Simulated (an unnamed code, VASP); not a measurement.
PC2: VASP beside the unnamed code

File INCAR:

```
SYSTEM = PC2
ALGO     = Normal         ! electronic algorithm
EDIFF    = 1E-7           ! SCF threshold, eV
EDIFFG   = -0.08          ! ionic threshold
ENCUT    = 1300           ! plane-wave cutoff, eV
GGA      = PE             ! functional
GGA_COMPAT= .False.      
IBRION   = 2              ! ionic algorithm
ISIF     = 3              ! what is computed and relaxed
ISMEAR   = 0              ! smearing method
LASPH    = .True.         ! aspherical terms in the spheres
LCHARG   = .False.        ! write CHGCAR
LREAL    = .False.        ! projectors in reciprocal space
LWAVE    = .False.        ! write WAVECAR
NELM     = 120            ! most SCF steps
NELMIN   = 4            
NSW      = 36             ! ionic steps
PREC     = Accurate       ! precision mode
SIGMA    = 0.2            ! smearing width, eV
```

Contents of KPOINTS:

```
k-points
0
Gamma
  4 4 3
  0 0 0
```

The input POSCAR:

```
PC2
1.0
    2.1500000000     -4.2000000000      0.0000000000
    2.1500000000      4.2000000000      0.0000000000
   -0.4444942900      0.0000000000      5.0805929600
P C
2 4
Direct
    0.8600000000      0.8600000000      0.8140000000
    0.1400000000      0.1400000000      0.1860000000
    0.4890000000      0.8410000000      0.9700000000
    0.5110000000      0.1590000000      0.0300000000
    0.1590000000      0.5110000000      0.0300000000
    0.8410000000      0.4890000000      0.9700000000
```

Input for the unnamed code:

```yaml
crystal:
  lattice:
    - [2.15, -4.2, 0.0]
    - [2.15, 4.2, 0.0]
    - [-0.44449429, 0.0, 5.08059296]
  atoms:
    - { symbol: P, position: [0.86, 0.86, 0.814] }
    - { symbol: P, position: [0.14, 0.14, 0.186] }
    - { symbol: C, position: [0.489, 0.841, 0.97] }
    - { symbol: C, position: [0.511, 0.159, 0.03] }
    - { symbol: C, position: [0.159, 0.511, 0.03] }
    - { symbol: C, position: [0.841, 0.489, 0.97] }
basis:
  ecutwfc: 420
kpoints:
  mp_grid: { grid: [4, 4, 3] }
hamiltonian:
  xc: pbe
scf:
  occupations: { method: gaussian, width: 0.2 }
  lower_state_search: "off"
output:
  forces: true
  stress: true
  eigenvalues: true
relax:
  adjacent_minimum: "off"
  f_tol: 0.08
  max_steps: 16
  cell: { stress_tol: 0.8 }
```

Alike in both runs: task relaxation of cell and atoms; functional PBE; k mesh 4 × 4 × 3; occupations gaussian, width 0.2 eV; no spin polarisation.

```csv
,VASP,unnamed code
version,VASP 6.6.1,unnamed code
potentials or method,"VASP PAW PBE potentials, release 64 (P, C_h)","scalar-relativistic, plane waves, PAW"
plane-wave cutoff (eV),1300,420
valence electrons in the cell,26,26
```

The unnamed code gave:

```
gap on the k mesh at the Fermi level, each at its own relaxed structure (eV)  : none
relaxed volume (Å³/atom)                                                      : 12.85
relaxed length of the cell vector where the two differ most in proportion (Å) : 4.305
```

Question: Which values does VASP return?

Answer: gap on the k mesh at the Fermi level, each at its own relaxed structure (eV): none; relaxed volume (Å³/atom): 15.66; relaxed length of the cell vector where the two differ most in proportion (Å): 4.933.

A gap of «none» marks a metal or a gap that the smearing closes. One of these differences is far larger than is usual between the two programs; its cause wasn't traced.

The k mesh is coarse, so the values compare programs but aren't converged.

Cost of the runs:

|  | VASP | unnamed code |
| --- | --- | --- |
| wall time | not given | 23 s |
| run on | 1 core | 1 thread |
| processor | Intel Xeon Platinum 8259CL (Skylake/Cascade Lake) | Intel Xeon Platinum 8488C (Sapphire Rapids) |
| launch command | `mpirun -np 1 vasp_std > vasp.out` | `dft run input.yaml --threads 1 --pin off --max-ram 2560MiB --backend cpu --events-out ev --progress --plain --runs-dir out` |

Each time is that of a single run on a host shared with other jobs, which can slow it. The unnamed code's time covers its whole relaxation, of 15 steps. The unnamed code was a development build. These times show the scale of the cost.
